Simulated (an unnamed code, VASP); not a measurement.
# One calculation of SiMo3, two programs

```
CELL_PARAMETERS angstrom
-4.90546 4.90546 0.00000
0.00000 4.90546 -4.90546
-4.90546 0.00000 -4.90546
ATOMIC_POSITIONS crystal
Si 0.75000 0.75000 0.75000
Si 0.25000 0.25000 0.25000
Si 0.50000 0.50000 0.50000
Si 0.00000 0.00000 0.00000
Mo 0.87500 0.62500 0.12500
Mo 0.37500 0.12500 0.62500
Mo 0.12500 0.37500 0.87500
Mo 0.62500 0.87500 0.37500
Mo 0.62500 0.12500 0.87500
Mo 0.12500 0.62500 0.37500
Mo 0.37500 0.87500 0.12500
Mo 0.87500 0.37500 0.62500
Mo 0.87500 0.12500 0.37500
Mo 0.37500 0.62500 0.87500
Mo 0.62500 0.37500 0.12500
Mo 0.12500 0.87500 0.62500
```

Alike in both runs: functional PBE; k mesh 6 × 6 × 6; occupations gaussian, width 0.1 eV; no spin polarisation.

The unnamed code relaxed the structure, and its values are those at the end. VASP's run is a single point on that final structure, the one shown.

|  | VASP | unnamed code |
| --- | --- | --- |
| version | VASP 6.6.1 | unnamed code |
| potentials or method | VASP PAW PBE potentials, release 64 (Si, Mo_sv) | scalar-relativistic, plane waves, PAW |
| plane-wave cutoff (eV) | 520 | 420 |
| valence electrons in the cell | 184 | 184 |

|  | VASP | unnamed code | unnamed code less VASP |
| --- | --- | --- | --- |
| gap on the k mesh at the Fermi level (eV) | none | none | - |
| pressure (GPa) | 0.4 | 0.0 | -0.44 |

A gap of «none» marks a metal or a gap that the smearing closes. With one functional, cell and mesh, what is left measures potentials, basis and numerics.

Run times:

- unnamed code: 58 s of wall time on 2 threads of an Intel Xeon Platinum 8259CL (Skylake/Cascade Lake), started by `dft run input.yaml --threads 2 --pin off --max-ram 5120MiB --backend cpu --events-out ev --progress --plain --runs-dir out`.

Each run was timed once on a shared host, so it is rough. The unnamed code's time covers its whole relaxation, of 4 steps. The unnamed code was a development build.
